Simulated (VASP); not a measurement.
# KF (P6_3/mmc) in VASP: single point with HSE06

Aim: the single point of KF with HSE06.

Program: VASP 6.6.1. These are calculated values, not measurements. Logs are shortened: lines on timing, memory, paths and dates and some standing lists are left out, and cuts for length are marked.

### 1 The cell of the first run

It takes space group P6_3/mmc (No. 194, hexagonal). Conventional cell: a = 4.485 Å, b = 4.485 Å, c = 5.271 Å, α = 90.00°, β = 90.00°, γ = 120.00°. K (site symmetry -6m2) has 5 F at 2.59 to 2.64 Å within 3.4 Å. F (site symmetry -6m2) has 5 K at 2.59 to 2.64 Å within 3.4 Å.

### 2 Single point, HSE06

File POSCAR:

```
KF
1.0
    4.4850022171      0.0000000000      0.0000000000
   -2.2425011086      3.8841258561      0.0000000000
    0.0000000000      0.0000000000      5.2712956397
K F
2 2
Direct
    0.3333333333      0.6666666667     -0.0625000000
    0.6666666667      0.3333333333      0.4375000000
    0.3333333333      0.6666666667      0.4375000000
    0.6666666667      0.3333333333      0.9375000000
```

File INCAR.step1:

```
SYSTEM = KF
ALGO = Normal
EDIFF = 1E-5
ENCUT = 520
GGA = PE
ISIF = 2
ISMEAR = 0
KPAR = 4
LASPH = .TRUE.
LCHARG = .FALSE.
LREAL = .FALSE.
LWAVE = .TRUE.
NBANDS = 24
NELM = 60
PREC = Accurate
SIGMA = 0.01
```

File INCAR.step2:

```
SYSTEM = KF
ALGO = Normal
EDIFF = 1E-6
ENCUT = 520
GGA = PE
HFSCREEN = 0.2079
ISIF = 2
ISMEAR = 0
ISTART = 1
KPAR = 4
LASPH = .TRUE.
LCHARG = .FALSE.
LHFCALC = .TRUE.
LREAL = .FALSE.
LWAVE = .FALSE.
NBANDS = 24
NELM = 60
PREC = Accurate
PRECFOCK = Normal
SIGMA = 0.01
```

File KPOINTS:

```
k-points
0
G
  6 6 4
  0 0 0
```

Potentials or basis: VASP PAW PBE potentials, release 64 (K_sv, F).

Command:

```bash
$ cat potpaw_PBE.64/K_sv/POTCAR potpaw_PBE.64/F/POTCAR > POTCAR
$ cp INCAR.step1 INCAR
$ mpirun -np 4 vasp_std > vasp.out
$ cp INCAR.step2 INCAR
$ mpirun -np 4 vasp_std > vasp.out
```

OUTCAR:

```text
SYSTEM = KF
   EDIFF = 1E-6
   ENCUT = 520
   GGA = PE
   HFSCREEN = 0.2079
   ISIF = 2
   ISMEAR = 0
   ISTART = 1
   LASPH = .TRUE.
   LHFCALC = .TRUE.
   LREAL = .FALSE.
   NELM = 60
   PREC = Accurate
   PRECFOCK = Normal

 ion  position               nearest neighbor table
   1  0.333  0.667  0.938-   4 2.59   4 2.59   4 2.59   3 2.64   3 2.64   2 3.69   2 3.69   2 3.69
                             2 3.69   2 3.69   2 3.69
   2  0.667  0.333  0.438-   3 2.59   3 2.59   3 2.59   4 2.64   4 2.64   1 3.69   1 3.69   1 3.69
                             1 3.69   1 3.69   1 3.69
   3  0.333  0.667  0.438-   2 2.59   2 2.59   2 2.59   1 2.64   1 2.64
   4  0.667  0.333  0.938-   1 2.59   1 2.59   1 2.59   2 2.64   2 2.64

  LATTYP: Found a hexagonal cell.
 ALAT       =     4.4850022171
 C/A-ratio  =     1.1753161726

  Lattice vectors:

 A1 = (   4.4850022171,   0.0000000000,   0.0000000000)
 A2 = (  -2.2425011086,   3.8841258561,   0.0000000000)
 A3 = (   0.0000000000,   0.0000000000,   5.2712956397)

Analysis of symmetry for initial positions (statically):
=====================================================================
 Subroutine PRICEL returns:
 Original cell was already a primitive cell.

 Routine SETGRP: Setting up the symmetry group for a
 hexagonal supercell.

 Subroutine GETGRP returns: Found 24 space group operations
 (whereof  6 operations were pure point group operations)
 out of a pool of 24 trial point group operations.

The static configuration has the point symmetry C_3v.
 The point group associated with its full space group is D_6h.

Analysis of symmetry for dynamics (positions and initial velocities):
=====================================================================
 Subroutine PRICEL returns:
 Original cell was already a primitive cell.

 Routine SETGRP: Setting up the symmetry group for a
 hexagonal supercell.

 Subroutine GETGRP returns: Found 24 space group operations
 (whereof  6 operations were pure point group operations)
 out of a pool of 24 trial point group operations.

The dynamic configuration has the point symmetry C_3v.
 The point group associated with its full space group is D_6h.

 Subroutine INISYM returns: Found 24 space group operations
 (whereof  6 operations are pure point group operations),
 and found     1 'primitive' translations

----------------------------------------------------------------------------------------

                                     Primitive cell

  volume of cell :      91.8276

  direct lattice vectors                    reciprocal lattice vectors
     4.485002217  0.000000000  0.000000000     0.222965330  0.128729093  0.000000000
    -2.242501109  3.884125856  0.000000000     0.000000000  0.257458187  0.000000000
     0.000000000  0.000000000  5.271295640     0.000000000  0.000000000  0.189706681

  length of vectors
     4.485002217  4.485002217  5.271295640     0.257458187  0.257458187  0.189706681

  position of ions in fractional coordinates (direct lattice)
     0.333333333  0.666666667  0.937500000
     0.666666667  0.333333333  0.437500000
     0.333333333  0.666666667  0.437500000
     0.666666667  0.333333333  0.937500000

  ion indices of the primitive-cell ions
   primitive index   ion index
                 1           1
                 2           2
                 3           3
                 4           4

----------------------------------------------------------------------------------------

 KPOINTS: k-points

Automatic generation of k-mesh.
 Grid dimensions read from file:
 generate k-points for:    6    6    4

 Generating k-lattice:

  Cartesian coordinates                     Fractional coordinates (reciprocal lattice)
     0.037160888  0.021454849  0.000000000     0.166666667  0.000000000  0.000000000
     0.000000000  0.042909698  0.000000000     0.000000000  0.166666667  0.000000000
     0.000000000  0.000000000  0.047426670     0.000000000  0.000000000  0.250000000

  Length of vectors
     0.042909698  0.042909698  0.047426670

  Shift w.r.t. Gamma in fractional coordinates (k-lattice)
     0.000000000  0.000000000  0.000000000

 Subroutine IBZKPT returns following result:
 ===========================================

 Found     21 irreducible k-points:

 Following reciprocal coordinates:
            Coordinates               Weight
  0.000000  0.000000  0.000000      1.000000
  0.166667 -0.000000  0.000000      6.000000
  0.333333 -0.000000  0.000000      6.000000
  0.500000  0.000000  0.000000      3.000000
  0.166667  0.166667  0.000000      6.000000
  0.333333  0.166667  0.000000     12.000000
[... 13 lines left out ...]
  0.333333  0.166667  0.500000     12.000000
  0.333333  0.333333  0.500000      2.000000
   k-points           NKPTS =     21   k-points in BZ     NKDIM =    144   number of bands    NBANDS=     24
   number of dos      NEDOS =    301   number of ions     NIONS =      4
   total plane-waves  NPLWV =  51840
   dimension x,y,z NGX =    36 NGY =   36 NGZ =   40
   dimension x,y,z NGXF=    72 NGYF=   72 NGZF=   80
   ions per type =               2   2
   NGX,Y,Z   is equivalent  to a cutoff of  13.34, 13.34, 12.62 a.u.
   NGXF,Y,Z  is equivalent  to a cutoff of  26.69, 26.69, 25.23 a.u.
 SYSTEM =  KF
   PREC   = accura    normal or accurate (medium, high low for compatibility)
   ISTART =      1    job   : 0-new  1-cont  2-samecut
   ICHARG =      0    charge: 1-file 2-atom 10-const
   ISPIN  =      1    spin polarized calculation?
   LNONCOLLINEAR =      F non collinear calculations
   LSORBIT =      F    spin-orbit coupling
   LASPH  =      T    aspherical Exc in radial PAW
   ENCUT  =  520.0 eV  38.22 Ry    6.18 a.u.   8.34  8.34  9.80*2*pi/ulx,y,z
   NELM   =     60;   NELMIN=  2; NELMDL=  0     # of ELM steps
   EDIFF  = 0.1E-05   stopping-criterion for ELM
   LREAL  =      F    real-space projection
   EDIFFG = 0.1E-04   stopping-criterion for IOM
   NSW    =      0    number of steps for IOM
   IBRION =     -1    ionic relax: 0-MD 1-quasi-New 2-CG
   NFREE  =      0    steps in history (QN), initial steepest desc. (CG)
   ISIF   =      2    stress and relaxation
   ISYM   =      3    0-nonsym 1-usesym 2-fastsym
   POTIM  = 0.5000    time-step for ionic-motion
   TEBEG  =    0.0;   TEEND  =   0.0 temperature during run
   PSTRESS=    0.0 pullay stress
   NELECT =      32.0000    total number of electrons
   NUPDOWN=      -1.0000    fix difference up-down
   EMIN   =  10.00;   EMAX   =-10.00  energy-range for DOS
   EFERMI =   0.00;   METHOD = LEGACY
   ISMEAR =     0;   SIGMA  =   0.01  broadening in eV -4-tet -1-fermi 0-gaus
   EFERMI_NEDOS =   21; number of points for ismear=-14 and -15
   IALGO  =     38    algorithm
   IMIX   =      1    mixing-type and parameters
     AMIX     =   0.40;   BMIX     =  1.00
     AMIX_MAG =   1.60;   BMIX_MAG =  1.00
  volume/ion in A,a.u.               =      22.96       154.92
  Fermi-wavevector in a.u.,A,eV,Ry     =   1.152039  2.177037 18.057558  1.327193
  Thomas-Fermi vector in A             =   2.288692
   LORBIT       =      0    0 simple, 1 ext, 2 COOP (PROOUT), +10 PAW based schemes
   GGA     = PE    functional components
   LHFCALC =     T    Hartree Fock is set to
   PRECFOCK=normal    Normal, Fast or Accurate (Low or Medium for compatibility)
   ENCUT4O =  -1.0   cutoff for four orbital integrals eV
   NKREDX  =     1    reduce k-point grid by
   NKREDY  =     1    reduce k-point grid by
   NKREDZ  =     1    reduce k-point grid by
   AEXX    =    0.2500 exact exchange contribution
   HFSCREEN=    0.2079 screening length (either q_TF or 0.3 A-1)
   HFSCREENC=   0.2079 screening length for correlation (either q_TF or 0.3 A-1)
   ENCUTFOCK=  -1.0 apply spherical cutoff to Coloumb kernel
   IVDW    =     0    specifies the selected vdW correction
   LEPSILON=     F    determine dielectric tensor
   LRPA    =     F    only Hartree local field effects (RPA)
 non-spin polarized calculation
 Gauss-broadening in eV      SIGMA  =   0.01
  energy-cutoff  :      520.00
  volume of cell :       91.83
 maximum number of plane-waves:      2494
 NGX is ok and might be reduce to    36

 number of electron      32.0000011 magnetization

 Free energy of the ion-electron system (eV)
  ---------------------------------------------------
  ext. energy  EPLUGINS =         0.00000000
  ---------------------------------------------------
  free energy    TOTEN  =       -19.76728966 eV

  energy without entropy =      -19.76728966  energy(sigma->0) =      -19.76728966

 E-fermi :  -4.7724     XC(G=0):  -6.1441

 val. band max:       -4.8872885876   @ k =   0.0000   0.0000   0.0000
 cond. band min:       2.3691315386   @ k =   0.0000   0.0000   0.0000
 fundamental gap:      7.2564201262
 Fermi energy:        -4.7723626743

 k-point     1 :       0.0000    0.0000    0.0000
  band No.  band energies     occupation
      1     -32.5896      2.00000
      2     -32.4688      2.00000
      3     -25.1209      2.00000
      4     -25.0938      2.00000
      5     -15.0314      2.00000
      6     -14.7951      2.00000
[... 16 lines left out ...]
     23       8.2982      0.00000
     24       9.4533      0.00000

 k-point     2 :       0.1667   -0.0000    0.0000
  band No.  band energies     occupation
      1     -32.5784      2.00000
      2     -32.4718      2.00000
      3     -25.1331      2.00000
      4     -25.1087      2.00000
      5     -14.9969      2.00000
      6     -14.8186      2.00000
[... 16 lines left out ...]
     23       8.4582      0.00000
     24       9.6948      0.00000

 k-point     3 :       0.3333   -0.0000    0.0000
  band No.  band energies     occupation
      1     -32.5518      2.00000
      2     -32.4819      2.00000
      3     -25.1562      2.00000
      4     -25.1397      2.00000
      5     -14.9093      2.00000
      6     -14.8617      2.00000
[... 16 lines left out ...]
     23       8.8579      0.00000
     24       8.8725      0.00000

 k-point     4 :       0.5000    0.0000    0.0000
  band No.  band energies     occupation
      1     -32.5328      2.00000
      2     -32.4926      2.00000
      3     -25.1664      2.00000
      4     -25.1566      2.00000
      5     -14.8819      2.00000
      6     -14.8403      2.00000
[... 16 lines left out ...]
     23       9.1216      0.00000
     24       9.1257      0.00000

 k-point     5 :       0.1667    0.1667    0.0000
  band No.  band energies     occupation
      1     -32.5592      2.00000
      2     -32.4785      2.00000
      3     -25.1506      2.00000
      4     -25.1317      2.00000
      5     -14.9348      2.00000
      6     -14.8691      2.00000
[... 16 lines left out ...]
     23       8.8215      0.00000
     24       9.0744      0.00000

 k-point     6 :       0.3333    0.1667    0.0000
  band No.  band energies     occupation
      1     -32.5328      2.00000
      2     -32.4925      2.00000
      3     -25.1664      2.00000
      4     -25.1565      2.00000
      5     -14.9220      2.00000
      6     -14.8407      2.00000
[... 16 lines left out ...]
     23       8.7174      0.00000
     24       9.3207      0.00000
[... 298 lines left out ...]
 k-point    18 :       0.5000    0.0000    0.5000
  band No.  band energies     occupation
      1     -32.5087      2.00000
      2     -32.5087      2.00000
      3     -25.1916      2.00000
      4     -25.1916      2.00000
      5     -14.7419      2.00000
      6     -14.7419      2.00000
[... 16 lines left out ...]
     23       8.9809      0.00000
     24       8.9809      0.00000

 k-point    19 :       0.1667    0.1667    0.5000
  band No.  band energies     occupation
      1     -32.5151      2.00000
      2     -32.5151      2.00000
      3     -25.1711      2.00000
      4     -25.1711      2.00000
      5     -14.7380      2.00000
      6     -14.7380      2.00000
[... 16 lines left out ...]
     23       9.3203      0.00000
     24       9.3203      0.00000

 k-point    20 :       0.3333    0.1667    0.5000
  band No.  band energies     occupation
      1     -32.5087      2.00000
      2     -32.5087      2.00000
      3     -25.1916      2.00000
      4     -25.1916      2.00000
      5     -14.7709      2.00000
      6     -14.7709      2.00000
[... 16 lines left out ...]
     23       9.0609      0.00000
     24       9.0609      0.00000

 k-point    21 :       0.3333    0.3333    0.5000
  band No.  band energies     occupation
      1     -32.5065      2.00000
      2     -32.5065      2.00000
      3     -25.1983      2.00000
      4     -25.1983      2.00000
      5     -14.7966      2.00000
      6     -14.7966      2.00000
[... 16 lines left out ...]
     23       9.0156      0.00000
     24       9.0156      0.00000

------------------------ aborting loop because EDIFF is reached ----------------------------------------

  FORCE on cell =-STRESS in cart. coord.  units (eV):
  Direction    XX          YY          ZZ          XY          YZ          ZX
  --------------------------------------------------------------------------------------
  -------------------------------------------------------------------------------------
  Total        0.3559933      0.3559933      0.5113221     -0.0000000      0.0000000      0.0000000
  in kB        6.2112506      6.2112506      8.9213754     -0.0000000      0.0000000      0.0000000
  external PRESSURE =       7.1146256 kB  Pullay stress =       0.0000000 kB

 VOLUME and BASIS-vectors are now :
 -----------------------------------------------------------------------------
  energy-cutoff  :      520.00
  volume of cell :       91.83
      direct lattice vectors                 reciprocal lattice vectors
     4.485002217  0.000000000  0.000000000     0.222965330  0.128729093  0.000000000
    -2.242501109  3.884125856  0.000000000     0.000000000  0.257458187  0.000000000
     0.000000000  0.000000000  5.271295640     0.000000000  0.000000000  0.189706681

 POSITION                                       TOTAL-FORCE (eV/Angst)
 -----------------------------------------------------------------------------------
     -0.00000      2.58942      4.94184         0.000000      0.000000      0.000000
      2.24250      1.29471      2.30619        -0.000000     -0.000000     -0.000000
     -0.00000      2.58942      2.30619         0.000000      0.000000      0.000000
      2.24250      1.29471      4.94184        -0.000000     -0.000000      0.000000
 -----------------------------------------------------------------------------------
    total drift:                                0.000000      0.000001     -0.000002

  FREE ENERGIE OF THE ION-ELECTRON SYSTEM (eV)
  ---------------------------------------------------
  free  energy   TOTEN  =       -19.7672896641 eV

  energy  without entropy=      -19.7672896641  energy(sigma->0) =      -19.76728966
```

Run time: 90 min. Hardware: 4 MPI ranks of Intel Xeon Platinum 8259CL at 2.50GHz (Skylake/Cascade Lake), shared host; peak memory 0.38 GiB.

What came out:

```
Free energy            : -19.7673 eV
Pressure               : 0.7 GPa
Band gap on the k mesh : 7.26 eV
```

Stress tensor (GPa, compression positive):
```
0.62 0.00 0.00
0.00 0.62 0.00
0.00 0.00 0.89
```

Levels at points of the mesh, in eV from the valence-band top:
| k point | band 13 | band 14 | band 15 | band 16 | band 17 | band 18 | band 19 | band 20 |
| --- | --- | --- | --- | --- | --- | --- | --- | --- |
| (0.00, 0.00, 0.00) | -0.30 | -0.30 | -0.15 | 0.00 | 7.26 | 12.03 | 12.81 | 12.81 |
| (0.50, 0.00, 0.00) | -0.18 | -0.12 | -0.11 | -0.08 | 9.20 | 10.94 | 11.23 | 11.82 |
| (0.00, 0.00, 0.50) | -0.33 | -0.33 | -0.33 | -0.33 | 8.90 | 8.90 | 13.24 | 13.24 |
| (0.50, 0.00, 0.50) | -0.31 | -0.31 | -0.17 | -0.17 | 9.95 | 9.95 | 12.82 | 12.82 |

Caveat: the structure was generated, so it needn't be the stable form of KF; the PAW data sets were made with another functional, which shifts forces and pressure a little.
